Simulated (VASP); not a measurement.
Wanted: the native input for a VASP 6.6.1 run.

```
Task                   : single point
Functional             : PBE
Potentials or basis    : VASP PAW PBE potentials, release 64 (Dy_3, Mg, F), 4f in core
Cutoff                 : 600 eV
k mesh                 : 10 × 10 × 4
Occupations            : gaussian, width 0.1 eV
Spin                   : no spin polarisation
Dipole correction      : no
Further INCAR settings : ALGO = Normal; EDIFF = 1e-06; NBANDS = 27
```

The structure of DyMgF lies in POSCAR:

```
DyMgF
1.0
    3.3495524728      0.0000000000      0.0000000000
    0.0000000000      3.3495524728      0.0000000000
    0.0000000000      0.0000000000      9.8878671636
Dy Mg F
2 2 2
Direct
    0.0000000000      0.5000000000      0.3758776374
    0.5000000000      0.0000000000      0.6241223626
    0.0000000000      0.5000000000      0.8785861832
    0.5000000000      0.0000000000      0.1214138168
    0.0000000000      0.0000000000      0.0000000000
    0.5000000000      0.5000000000      0.0000000000
```

These files were run (other wordings do the same):

INCAR

```
ALGO = Normal
EDIFF = 1E-6
ENCUT = 600
GGA = PE
GGA_COMPAT = False
ISIF = 2
ISMEAR = 0
LASPH = True
LCHARG = False
LMAXMIX = 6
LREAL = False
LWAVE = False
NBANDS = 27
NELM = 200
PREC = Accurate
SIGMA = 0.1
```

KPOINTS

```
k-points
0
Gamma
  10 10 4
```

Potentials or basis: VASP PAW PBE potentials, release 64 (Dy_3, Mg, F), 4f in core.

Command:

```bash
$ cat potpaw_PBE.64/Dy_3/POTCAR potpaw_PBE.64/Mg/POTCAR potpaw_PBE.64/F/POTCAR > POTCAR
$ mpirun -np 1 vasp_std > vasp.out
```

Results of the run:

```yaml
Pressure: 7.4 GPa
Largest_force: 0.062 eV/Å
Band_gap_on_the_k_mesh: zero (bands 18 and 19 overlap by 0.80 eV)
```

Caveat: the cell stands under pressure; spin-orbit coupling is left out, which moves the levels of the heavy elements; the 4f electrons are frozen in the core, so they carry no moment and show no levels; the run has no spin polarisation.

It took 88 s on 1 thread of Intel(R) Xeon(R) 6975P-C (Granite Rapids), on a shared host, peak memory 0.39 GiB.
